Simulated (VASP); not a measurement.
# Gd3Ru (Im-3m) in VASP: relaxation of cell and atoms with PBE

Aim: the relaxation of cell and atoms of Gd3Ru with PBE.

Program: VASP 6.6.1. These are calculated values, not measurements. Logs are shortened: lines on timing, memory, paths and dates and some standing lists are left out, and cuts for length are marked.

### Step 1. The cell of the first run

Symmetry: Im-3m, No. 229, cubic system. The conventional cell has a = 5.802 Å, b = 5.802 Å, c = 5.802 Å, α = 90.00°, β = 90.00°, γ = 90.00°. Gd (site symmetry 4/mmm) has 4 Gd at 2.90 Å and 2 Ru at 2.90 Å within 3.8 Å. Within 3.8 Å of Ru (site symmetry m-3m) lie 6 Gd at 2.90 Å.

The cell was generated, and may not be a known phase.

### Step 2. Relaxation of cell and atoms, PBE, collinear spin, ferromagnetic start

The input, INCAR:

```
SYSTEM = Gd3Ru
  ALGO = Normal
  EDIFF = 1E-6
  EDIFFG = -0.04
  ENCUT = 600
  GGA = PE
  IBRION = 2
  ISIF = 3
  ISMEAR = 0
  ISPIN = 2
  LASPH = .TRUE.
  LCHARG = .FALSE.
  LMAXMIX = 6
  LORBIT = 11
  LREAL = .FALSE.
  LWAVE = .FALSE.
  MAGMOM = 7 7 7 0
  NELM = 150
  NSW = 90
  PREC = Accurate
  SIGMA = 0.1
```

The input, KPOINTS:

```
k-points
0
G
  4 4 4
  0 0 0
```

The input, POSCAR:

```
Gd3Ru
1.0
   -2.9007917300      2.9007917300      2.9007917300
    2.9007917300     -2.9007917300      2.9007917300
    2.9007917300      2.9007917300     -2.9007917300
Gd Ru
3 1
Direct
    0.0000000000      0.5000000000      0.5000000000
    0.5000000000      0.0000000000      0.5000000000
    0.5000000000      0.5000000000      0.0000000000
    0.0000000000      0.0000000000      0.0000000000
```

Potentials or basis: VASP PAW PBE potentials, release 64 (Gd, Ru_pv).

The run is started by

```bash
$ cat potpaw_PBE.64/Gd/POTCAR potpaw_PBE.64/Ru_pv/POTCAR > POTCAR
$ mpirun -np 1 vasp_std > vasp.out
```

OUTCAR:

```text
SYSTEM = Gd3Ru
   EDIFF = 1E-6
   EDIFFG = -0.04
   ENCUT = 600
   GGA = PE
   IBRION = 2
   ISIF = 3
   ISMEAR = 0
   ISPIN = 2
   LASPH = .TRUE.
   LORBIT = 11
   LREAL = .FALSE.
   NELM = 150
   NSW = 90
   PREC = Accurate

 ion  position               nearest neighbor table
   1  0.000  0.500  0.500-   2 2.90   3 2.90   4 2.90   4 2.90   3 2.90   2 2.90
   2  0.500  0.000  0.500-   1 2.90   3 2.90   4 2.90   3 2.90   4 2.90   1 2.90
   3  0.500  0.500  0.000-   1 2.90   2 2.90   4 2.90   2 2.90   1 2.90   4 2.90
   4  0.000  0.000  0.000-   1 2.90   2 2.90   3 2.90   1 2.90   2 2.90   3 2.90

  LATTYP: Found a body centered cubic cell.
 ALAT       =     5.8015834600

  Lattice vectors:

 A1 = (  -2.9007917300,   2.9007917300,   2.9007917300)
 A2 = (   2.9007917300,  -2.9007917300,   2.9007917300)
 A3 = (   2.9007917300,   2.9007917300,  -2.9007917300)

Analysis of symmetry for initial positions (statically):
=====================================================================
 Subroutine PRICEL returns:
 Original cell was already a primitive cell.

 Routine SETGRP: Setting up the symmetry group for a
 body centered cubic supercell.

 Subroutine GETGRP returns: Found 48 space group operations
 (whereof 48 operations were pure point group operations)
 out of a pool of 48 trial point group operations.

The static configuration has the point symmetry O_h .

Analysis of symmetry for dynamics (positions and initial velocities):
=====================================================================
 Subroutine PRICEL returns:
 Original cell was already a primitive cell.

 Routine SETGRP: Setting up the symmetry group for a
 body centered cubic supercell.

 Subroutine GETGRP returns: Found 48 space group operations
 (whereof 48 operations were pure point group operations)
 out of a pool of 48 trial point group operations.

The dynamic configuration has the point symmetry O_h .

Analysis of structural, dynamic, and magnetic symmetry:
=====================================================================
 Subroutine PRICEL returns:
 Original cell was already a primitive cell.

 Routine SETGRP: Setting up the symmetry group for a
 body centered cubic supercell.

 Subroutine GETGRP returns: Found 48 space group operations
 (whereof 48 operations were pure point group operations)
 out of a pool of 48 trial point group operations.

The overall configuration has the point symmetry O_h .

 Subroutine INISYM returns: Found 48 space group operations
 (whereof 48 operations are pure point group operations),
 and found     1 'primitive' translations

----------------------------------------------------------------------------------------

                                     Primitive cell

  volume of cell :      97.6359

  direct lattice vectors                    reciprocal lattice vectors
    -2.900791730  2.900791730  2.900791730     0.000000000  0.172366735  0.172366735
     2.900791730 -2.900791730  2.900791730     0.172366735  0.000000000  0.172366735
     2.900791730  2.900791730 -2.900791730     0.172366735  0.172366735  0.000000000

  length of vectors
     5.024318659  5.024318659  5.024318659     0.243763375  0.243763375  0.243763375

  position of ions in fractional coordinates (direct lattice)
     0.000000000  0.500000000  0.500000000
     0.500000000  0.000000000  0.500000000
     0.500000000  0.500000000  0.000000000
     0.000000000  0.000000000  0.000000000

  ion indices of the primitive-cell ions
   primitive index   ion index
                 1           1
                 2           2
                 3           3
                 4           4

----------------------------------------------------------------------------------------

 KPOINTS: k-points

Automatic generation of k-mesh.
 Grid dimensions read from file:
 generate k-points for:    4    4    4

 Generating k-lattice:

  Cartesian coordinates                     Fractional coordinates (reciprocal lattice)
     0.000000000  0.043091684  0.043091684     0.250000000  0.000000000  0.000000000
     0.043091684  0.000000000  0.043091684     0.000000000  0.250000000  0.000000000
     0.043091684  0.043091684  0.000000000     0.000000000  0.000000000  0.250000000

  Length of vectors
     0.060940844  0.060940844  0.060940844

  Shift w.r.t. Gamma in fractional coordinates (k-lattice)
     0.000000000  0.000000000  0.000000000

 Subroutine IBZKPT returns following result:
 ===========================================

 Found      8 irreducible k-points:

 Following reciprocal coordinates:
            Coordinates               Weight
  0.000000  0.000000  0.000000      1.000000
  0.250000  0.000000  0.000000     12.000000
  0.500000  0.000000  0.000000      6.000000
  0.250000  0.250000  0.000000     24.000000
  0.250000  0.250000  0.250000      2.000000
 -0.250000  0.250000  0.250000      6.000000
  0.500000  0.500000  0.250000     12.000000
  0.500000  0.500000  0.500000      1.000000
   k-points           NKPTS =      8   k-points in BZ     NKDIM =      8   number of bands    NBANDS=     51
   number of dos      NEDOS =    301   number of ions     NIONS =      4
   total plane-waves  NPLWV =  64000
   dimension x,y,z NGX =    40 NGY =   40 NGZ =   40
   dimension x,y,z NGXF=    80 NGYF=   80 NGZF=   80
   ions per type =               3   1
   NGX,Y,Z   is equivalent  to a cutoff of  13.24, 13.24, 13.24 a.u.
   NGXF,Y,Z  is equivalent  to a cutoff of  26.47, 26.47, 26.47 a.u.
 SYSTEM =  Gd3Ru
   PREC   = accura    normal or accurate (medium, high low for compatibility)
   ISTART =      0    job   : 0-new  1-cont  2-samecut
   ICHARG =      2    charge: 1-file 2-atom 10-const
   ISPIN  =      2    spin polarized calculation?
   LNONCOLLINEAR =      F non collinear calculations
   LSORBIT =      F    spin-orbit coupling
   LASPH  =      T    aspherical Exc in radial PAW
   ENCUT  =  600.0 eV  44.10 Ry    6.64 a.u.  10.03 10.03 10.03*2*pi/ulx,y,z
   NELM   =    150;   NELMIN=  2; NELMDL= -5     # of ELM steps
   EDIFF  = 0.1E-05   stopping-criterion for ELM
   LREAL  =      F    real-space projection
   EDIFFG = -.4E-01   stopping-criterion for IOM
   NSW    =     90    number of steps for IOM
   IBRION =      2    ionic relax: 0-MD 1-quasi-New 2-CG
   NFREE  =      1    steps in history (QN), initial steepest desc. (CG)
   ISIF   =      3    stress and relaxation
   ISYM   =      2    0-nonsym 1-usesym 2-fastsym
   POTIM  = 0.5000    time-step for ionic-motion
   TEBEG  =    0.0;   TEEND  =   0.0 temperature during run
   PSTRESS=    0.0 pullay stress
   NELECT =      68.0000    total number of electrons
   NUPDOWN=      -1.0000    fix difference up-down
   EMIN   =  10.00;   EMAX   =-10.00  energy-range for DOS
   EFERMI =   0.00;   METHOD = LEGACY
   ISMEAR =     0;   SIGMA  =   0.10  broadening in eV -4-tet -1-fermi 0-gaus
   EFERMI_NEDOS =   21; number of points for ismear=-14 and -15
   IALGO  =     38    algorithm
   IMIX   =      4    mixing-type and parameters
     AMIX     =   0.40;   BMIX     =  1.00
     AMIX_MAG =   1.60;   BMIX_MAG =  1.00
  volume/ion in A,a.u.               =      24.41       164.72
  Fermi-wavevector in a.u.,A,eV,Ry     =   1.451135  2.742248 28.651064  2.105794
  Thomas-Fermi vector in A             =   2.568667
   LORBIT       =     11    0 simple, 1 ext, 2 COOP (PROOUT), +10 PAW based schemes
   GGA     = PE    functional components
   LHFCALC =     F    Hartree Fock is set to
   AEXX    =    0.0000 exact exchange contribution
   IVDW    =     0    specifies the selected vdW correction
   LEPSILON=     F    determine dielectric tensor
   LRPA    =     F    only Hartree local field effects (RPA)
 conjugate gradient relaxation of ions
 spin polarized calculation
 Gauss-broadening in eV      SIGMA  =   0.10
  energy-cutoff  :      600.00
  volume of cell :       97.64
 maximum number of plane-waves:      3319
   NGX = 21   NGY = 21   NGZ = 21

--------------------------------------- Ionic step        1  -------------------------------------------

 number of electron      68.0000031 magnetization      22.8734457

 Free energy of the ion-electron system (eV)
  ---------------------------------------------------
  ext. energy  EPLUGINS =         0.00000000
  ---------------------------------------------------
  free energy    TOTEN  =       -41.47581496 eV

  energy without entropy =      -41.44315161  energy(sigma->0) =      -41.45948328

------------------------ aborting loop because EDIFF is reached ----------------------------------------

  FORCE on cell =-STRESS in cart. coord.  units (eV):
  Direction    XX          YY          ZZ          XY          YZ          ZX
  --------------------------------------------------------------------------------------
  -------------------------------------------------------------------------------------
  Total        4.3981690      4.3981690      4.3981690      0.0000000     -0.0000000      0.0000000
  in kB       72.1726840     72.1726840     72.1726840      0.0000000     -0.0000000      0.0000000
  external PRESSURE =      72.1726840 kB  Pullay stress =       0.0000000 kB
[... 63 lines left out ...]
  energy  without entropy=      -41.6832960056  energy(sigma->0) =      -41.69414735

--------------------------------------- Ionic step        3  -------------------------------------------

 number of electron      67.9999997 magnetization      23.3974646

 Free energy of the ion-electron system (eV)
  ---------------------------------------------------
  ext. energy  EPLUGINS =         0.00000000
  ---------------------------------------------------
  free energy    TOTEN  =       -41.72948630 eV

  energy without entropy =      -41.70780262  energy(sigma->0) =      -41.71864446

 E-fermi :   3.8544     XC(G=0): -10.5736

 val. band max:        3.7447107641   @ k =   0.5000   0.5000   0.2500
 cond. band min:       3.8658679834   @ k =   0.2500   0.2500   0.0000
 fundamental gap:      0.1211572193
 Fermi energy:         3.8543676022

 spin component 1

 k-point     1 :       0.0000    0.0000    0.0000
  band No.  band energies     occupation
      1     -41.3930      1.00000
      2     -41.1286      1.00000
      3     -41.1286      1.00000
      4     -37.7747      1.00000
      5     -37.7747      1.00000
      6     -37.7747      1.00000
[... 381 lines left out ...]
     45       2.7999      1.00000
     46       4.6305      0.00000
 Fermi energy:         3.8543676022

 spin component 2

 k-point     1 :       0.0000    0.0000    0.0000
  band No.  band energies     occupation
      1     -38.0897      1.00000
      2     -37.8267      1.00000
      3     -37.8267      1.00000
      4     -37.8267      1.00000
      5     -37.7922      1.00000
      6     -37.7922      1.00000
[... 381 lines left out ...]
     45       4.8815      0.00000
     46       5.4586      0.00000
 [bands above 46 left out]

------------------------ aborting loop because EDIFF is reached ----------------------------------------

  FORCE on cell =-STRESS in cart. coord.  units (eV):
  Direction    XX          YY          ZZ          XY          YZ          ZX
  --------------------------------------------------------------------------------------
  -------------------------------------------------------------------------------------
  Total        0.0286193      0.0286193      0.0286193      0.0000000      0.0000000     -0.0000000
  in kB        0.4177048      0.4177048      0.4177048      0.0000000      0.0000000     -0.0000000
  external PRESSURE =       0.4177048 kB  Pullay stress =       0.0000000 kB
[... 19 lines left out ...]
  FREE ENERGIE OF THE ION-ELECTRON SYSTEM (eV)
  ---------------------------------------------------
  free  energy   TOTEN  =       -41.7294862954 eV

  energy  without entropy=      -41.7078026172  energy(sigma->0) =      -41.71864446

 reached required accuracy - stopping structural energy minimisation

 total charge

# of ion       s       p       d       f       tot
--------------------------------------------------
    1        2.072   5.556   0.707   6.991  15.327
    2        2.072   5.556   0.707   6.991  15.327
    3        2.072   5.556   0.707   6.991  15.327
    4        0.370   6.052   6.083   0.000  12.505
--------------------------------------------------
tot          6.586  22.720   8.205  20.974  58.485

 magnetization (x)

# of ion       s       p       d       f       tot
--------------------------------------------------
    1        0.030  -0.066   0.378   6.797   7.138
    2        0.030  -0.066   0.378   6.797   7.138
    3        0.030  -0.066   0.378   6.797   7.138
    4        0.009   0.010  -0.080   0.000  -0.060
--------------------------------------------------
tot          0.099  -0.189   1.054  20.390  21.354
```

Run time: 13 min. Hardware: 1 thread of AMD EPYC 9R45 (Zen 5), shared host; peak memory 0.33 GiB.

Results:

```
Free energy                                           : -41.7295 eV
Relaxed volume                                        : 27.44 Å³/atom
Relaxed cell                                          : a = 5.224 Å, b = 5.224 Å, c = 5.224 Å, α = 109.47°, β = 109.47°, γ = 109.47°
Space group after relaxing (to 0.1 Å)                 : Im-3m (No. 229)
Energy gained by relaxing                             : 63.4 meV/atom
Ionic steps                                           : 3
Pressure after relaxing                               : 0.0 GPa
Net moment                                            : 23.40 μB per cell
Site moments                                          : Gd +7.14; Ru -0.06 μB
Valence electrons inside the program's atomic spheres : Gd 15.33; Ru 12.51
```

The path:
| step | energy change (eV) | largest force (eV/Å) | pressure (GPa) | volume (Å³) |
| --- | --- | --- | --- | --- |
| 1 | 0.0000 | 0.0000 | 7.22 | 97.64 |
| 2 | -0.2292 | 0.0000 | -1.80 | 114.01 |
| 3 | -0.2537 | 0.0000 | 0.04 | 109.77 |

Final structure:
```xyz
4
Lattice="-3.0163 3.0163 3.0163 3.0163 -3.0163 3.0163 3.0163 3.0163 -3.0163" Properties=species:S:1:pos:R:3 pbc="T T T"
Gd    3.0163    0.0000    0.0000
Gd    0.0000    3.0163    0.0000
Gd    0.0000    0.0000    3.0163
Ru    0.0000    0.0000    0.0000
```

Caveat: the k points lie up to 0.37 Å⁻¹ apart in the final cell; spin-orbit coupling is left out, which moves the levels of the heavy elements; semilocal functionals describe open f shells poorly, which spoils levels, moments and volumes. The state reached can hang on the start; a lower one may exist.
